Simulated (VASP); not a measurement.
# ThSb3 (Pm-3m) in VASP: single point with PBEsol

Aim: the single point of ThSb3 with PBEsol.

All numbers are computed with VASP 6.6.1; they aren't measurements. Logs are shortened: lines on timing, memory, paths and dates and some standing lists are left out, and cuts for length are marked.

### Step 1. The cell of the first run

The structure is cubic, space group Pm-3m (No. 221). The conventional cell has a = 4.971 Å, b = 4.971 Å, c = 4.971 Å, α = 90.00°, β = 90.00°, γ = 90.00°. Within 4.6 Å of Th (site symmetry m-3m) lie 12 Sb at 3.52 Å. Sb (site symmetry 4/mmm) has 4 Th at 3.52 Å and 8 Sb at 3.52 Å within 4.6 Å.

### Step 2. Single point, PBEsol

File INCAR:

```
PREC = Accurate ; ENCUT = 520
EDIFF = 1E-7 ; ISMEAR = 0
SIGMA = 0.05 ; LREAL = False
LASPH = True ; NELM = 100
ALGO = Fast ; ISIF = 2
LWAVE = False ; LCHARG = False
GGA = PS ; NBANDS = 22
```

File KPOINTS:

```
Automatic mesh
0
Gamma
  8 8 8
```

File POSCAR:

```
ThSb3
1.0
    4.9710729681      0.0000000000      0.0000000000
    0.0000000000      4.9710729681      0.0000000000
    0.0000000000      0.0000000000      4.9710729681
Th Sb
1 3
Direct
    0.0000000000      0.0000000000      0.0000000000
    0.0000000000      0.5000000000      0.5000000000
    0.5000000000      0.5000000000      0.0000000000
    0.5000000000      0.0000000000      0.5000000000
```

Potentials or basis: VASP PAW PBE potentials, release 64 (Th, Sb).

Run with:

```
$ cat potpaw_PBE.64/Th/POTCAR potpaw_PBE.64/Sb/POTCAR > POTCAR
$ mpirun -np 1 vasp_std > vasp.out
```

OUTCAR:

```text
PREC = Accurate
   ENCUT = 520
   EDIFF = 1E-7
   ISMEAR = 0
   LREAL = False
   LASPH = True
   NELM = 100
   ISIF = 2
   GGA = PS

 ion  position               nearest neighbor table
   1  0.000  0.000  0.000-   2 3.52   3 3.52   4 3.52   2 3.52   4 3.52   2 3.52   3 3.52   2 3.52
                             3 3.52   4 3.52   4 3.52   3 3.52
   2  0.000  0.500  0.500-   1 3.52   3 3.52   4 3.52   1 3.52   3 3.52   1 3.52   4 3.52   1 3.52
                             3 3.52   4 3.52   3 3.52   4 3.52
   3  0.500  0.500  0.000-   1 3.52   2 3.52   4 3.52   2 3.52   4 3.52   1 3.52   4 3.52   4 3.52
                             1 3.52   2 3.52   2 3.52   1 3.52
   4  0.500  0.000  0.500-   1 3.52   2 3.52   3 3.52   1 3.52   3 3.52   2 3.52   3 3.52   3 3.52
                             1 3.52   2 3.52   1 3.52   2 3.52

  LATTYP: Found a simple cubic cell.
 ALAT       =     4.9710729681

  Lattice vectors:

 A1 = (   4.9710729681,   0.0000000000,   0.0000000000)
 A2 = (   0.0000000000,   4.9710729681,   0.0000000000)
 A3 = (   0.0000000000,   0.0000000000,   4.9710729681)

Analysis of symmetry for initial positions (statically):
=====================================================================
 Subroutine PRICEL returns:
 Original cell was already a primitive cell.

 Routine SETGRP: Setting up the symmetry group for a
 simple cubic supercell.

 Subroutine GETGRP returns: Found 48 space group operations
 (whereof 48 operations were pure point group operations)
 out of a pool of 48 trial point group operations.

The static configuration has the point symmetry O_h .

Analysis of symmetry for dynamics (positions and initial velocities):
=====================================================================
 Subroutine PRICEL returns:
 Original cell was already a primitive cell.

 Routine SETGRP: Setting up the symmetry group for a
 simple cubic supercell.

 Subroutine GETGRP returns: Found 48 space group operations
 (whereof 48 operations were pure point group operations)
 out of a pool of 48 trial point group operations.

The dynamic configuration has the point symmetry O_h .

 Subroutine INISYM returns: Found 48 space group operations
 (whereof 48 operations are pure point group operations),
 and found     1 'primitive' translations

----------------------------------------------------------------------------------------

                                     Primitive cell

  volume of cell :     122.8430

  direct lattice vectors                    reciprocal lattice vectors
[... 93 lines left out ...]
   EDIFFG = 0.1E-05   stopping-criterion for IOM
   NSW    =      0    number of steps for IOM
   IBRION =     -1    ionic relax: 0-MD 1-quasi-New 2-CG
   NFREE  =      0    steps in history (QN), initial steepest desc. (CG)
   ISIF   =      2    stress and relaxation
   ISYM   =      2    0-nonsym 1-usesym 2-fastsym
   POTIM  = 0.5000    time-step for ionic-motion
   TEBEG  =    0.0;   TEEND  =   0.0 temperature during run
   PSTRESS=    0.0 pullay stress
   NELECT =      27.0000    total number of electrons
   NUPDOWN=      -1.0000    fix difference up-down
   EMIN   =  10.00;   EMAX   =-10.00  energy-range for DOS
   EFERMI =   0.00;   METHOD = LEGACY
   ISMEAR =     0;   SIGMA  =   0.05  broadening in eV -4-tet -1-fermi 0-gaus
   EFERMI_NEDOS =   21; number of points for ismear=-14 and -15
   IALGO  =     68    algorithm
   IMIX   =      4    mixing-type and parameters
     AMIX     =   0.40;   BMIX     =  1.00
     AMIX_MAG =   1.60;   BMIX_MAG =  1.00
  volume/ion in A,a.u.               =      30.71       207.25
  Fermi-wavevector in a.u.,A,eV,Ry     =   0.987975  1.867002 13.280573  0.976095
  Thomas-Fermi vector in A             =   2.119468
   LORBIT       =      0    0 simple, 1 ext, 2 COOP (PROOUT), +10 PAW based schemes
   GGA     = PS    functional components
   LHFCALC =     F    Hartree Fock is set to
   AEXX    =    0.0000 exact exchange contribution
   IVDW    =     0    specifies the selected vdW correction
   LEPSILON=     F    determine dielectric tensor
   LRPA    =     F    only Hartree local field effects (RPA)
 non-spin polarized calculation
 RMM-DIIS sequential band-by-band and
 Gauss-broadening in eV      SIGMA  =   0.05
  energy-cutoff  :      520.00
  volume of cell :      122.84
 maximum number of plane-waves:      3362
 NGX is ok and might be reduce to    40
   NGX = 19   NGY = 19   NGZ = 19

 number of electron      26.9999999 magnetization

 Free energy of the ion-electron system (eV)
  ---------------------------------------------------
  ext. energy  EPLUGINS =         0.00000000
  ---------------------------------------------------
  free energy    TOTEN  =       -23.31841238 eV

  energy without entropy =      -23.31388292  energy(sigma->0) =      -23.31614765

 E-fermi :   7.4169     XC(G=0): -10.1295

 val. band max:        7.4108407023   @ k =   0.5000   0.5000   0.2500
 cond. band min:       7.4497913668   @ k =   0.2500   0.2500   0.2500
 fundamental gap:      0.0389506645
 Fermi energy:         7.4168698637

 k-point     1 :       0.0000    0.0000    0.0000
  band No.  band energies     occupation
      1     -33.0807      2.00000
      2     -10.9239      2.00000
      3     -10.9239      2.00000
      4     -10.9239      2.00000
      5      -4.0864      2.00000
      6      -0.4385      2.00000
[... 589 lines left out ...]
     21       9.2479      0.00000
     22       9.9780      0.00000

 [... further k-points ...]

------------------------ aborting loop because EDIFF is reached ----------------------------------------

  FORCE on cell =-STRESS in cart. coord.  units (eV):
  Direction    XX          YY          ZZ          XY          YZ          ZX
  --------------------------------------------------------------------------------------
  -------------------------------------------------------------------------------------
  Total       -6.8626825     -6.8626825     -6.8626825      0.0000000      0.0000000      0.0000000
  in kB      -89.5063967    -89.5063967    -89.5063967      0.0000000      0.0000000      0.0000000
  external PRESSURE =     -89.5063967 kB  Pullay stress =       0.0000000 kB

 VOLUME and BASIS-vectors are now :
 -----------------------------------------------------------------------------
  energy-cutoff  :      520.00
  volume of cell :      122.84
      direct lattice vectors                 reciprocal lattice vectors
     4.971072968  0.000000000  0.000000000     0.201163814  0.000000000  0.000000000
     0.000000000  4.971072968  0.000000000     0.000000000  0.201163814  0.000000000
     0.000000000  0.000000000  4.971072968     0.000000000  0.000000000  0.201163814

 POSITION                                       TOTAL-FORCE (eV/Angst)
 -----------------------------------------------------------------------------------
      0.00000      0.00000      0.00000         0.000000      0.000000      0.000000
      0.00000      2.48554      2.48554         0.000000      0.000000      0.000000
      2.48554      2.48554      0.00000         0.000000      0.000000      0.000000
      2.48554      0.00000      2.48554         0.000000      0.000000      0.000000
 -----------------------------------------------------------------------------------
    total drift:                                0.000000     -0.000000     -0.000000

  FREE ENERGIE OF THE ION-ELECTRON SYSTEM (eV)
  ---------------------------------------------------
  free  energy   TOTEN  =       -23.3184123793 eV

  energy  without entropy=      -23.3138829204  energy(sigma->0) =      -23.31614765
```

It took 3.5 min on 1 thread of AMD EPYC 9R14 (Zen 4), shared host; peak memory 0.28 GiB.

Results:

```
Free energy            : -23.3184 eV
Pressure               : -9.0 GPa
Band gap on the k mesh : zero (an odd number of electrons rules out a gap without spin polarisation)
```

Levels at points of the mesh, in eV from the Fermi level:
| k point | band 11 | band 12 | band 13 | band 14 | band 15 | band 16 | band 17 | band 18 |
| --- | --- | --- | --- | --- | --- | --- | --- | --- |
| (0.00, 0.00, 0.00) | -0.76 | -0.76 | -0.76 | 0.53 | 0.53 | 0.67 | 0.67 | 0.67 |
| (0.50, 0.00, 0.00) | -2.02 | -1.55 | -1.55 | -0.79 | 0.89 | 1.01 | 1.01 | 1.32 |
| (0.50, 0.50, 0.00) | -2.47 | -1.49 | -1.24 | -1.24 | 0.87 | 1.20 | 1.31 | 1.31 |
| (0.50, 0.50, 0.50) | -3.66 | 0.31 | 0.86 | 0.86 | 0.86 | 1.41 | 1.41 | 2.09 |

Caveat: the cell stands under tension; the PAW data sets were made with another functional, which shifts forces and pressure a little; spin-orbit coupling is left out, which moves the levels of the heavy elements; an odd number of electrons without spin polarisation forces a metal; a magnetic or distorted state may lie lower.

The gap in the log of VASP goes by the Fermi energy; the results here count the filled bands.